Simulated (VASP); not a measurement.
Set up this calculation in VASP 6.6.1, as the native input.

| Quantity | Value |
| --- | --- |
| Task | single point |
| Functional | PBE |
| Potentials or basis | VASP PAW PBE potentials, release 64 (Nb_sv, B) |
| Cutoff | 500 eV |
| k mesh | 4 × 4 × 3 |
| Occupations | gaussian, width 0.2 eV |
| Spin | no spin polarisation |
| Dipole correction | no |
| Further INCAR settings | ALGO = Normal; EDIFF = 1e-06; NBANDS = 37 |

The structure of Nb3B5 lies in POSCAR:

```
Nb3B5
1.0
    5.2043879148      0.0000000000      0.0000000000
   -2.6021939574      4.5071321454      0.0000000000
    0.0000000000      0.0000000000      4.4814104171
Nb B
3 5
Direct
    0.5000000000      0.0000000000      0.5000000000
    0.0000000000      0.5000000000      0.5000000000
    0.5000000000      0.5000000000      0.5000000000
    0.5000000000      0.0000000000      0.0000000000
    0.0000000000      0.5000000000      0.0000000000
    0.5000000000      0.5000000000      0.0000000000
    0.0000000000      0.0000000000      0.6900321387
    0.0000000000      0.0000000000      0.3099678613
```

The cell was generated, and may not be a known phase.

The input as run:

INCAR

```
  ALGO = Normal
  EDIFF = 1E-6
  ENCUT = 500
  GGA = PE
  GGA_COMPAT = F
  ISIF = 2
  ISMEAR = 0
  LASPH = T
  LCHARG = T
  LELF = T
  LREAL = F
  LVHAR = T
  LWAVE = F
  NBANDS = 37
  NELM = 120
  PREC = Accurate
  SIGMA = 0.2
```

KPOINTS

```
k-points
0
Gamma
  4 4 3
```

Potentials or basis: VASP PAW PBE potentials, release 64 (Nb_sv, B).

Command:

```sh
$ cat potpaw_PBE.64/Nb_sv/POTCAR potpaw_PBE.64/B/POTCAR > POTCAR
$ mpirun -np 1 vasp_std > vasp.out
```

It gave:

The pressure is -0.1 GPa. The largest force is 0.015 eV/Å and the band gap on the k mesh is zero (bands 27 and 28 overlap by 0.81 eV).

Caveat: the k points lie up to 0.47 Å⁻¹ apart, too coarse for converged energies and pressures of a metal.

It took 41 s on 1 thread of Intel Xeon 8481C (shared host), peak memory 0.23 GiB.
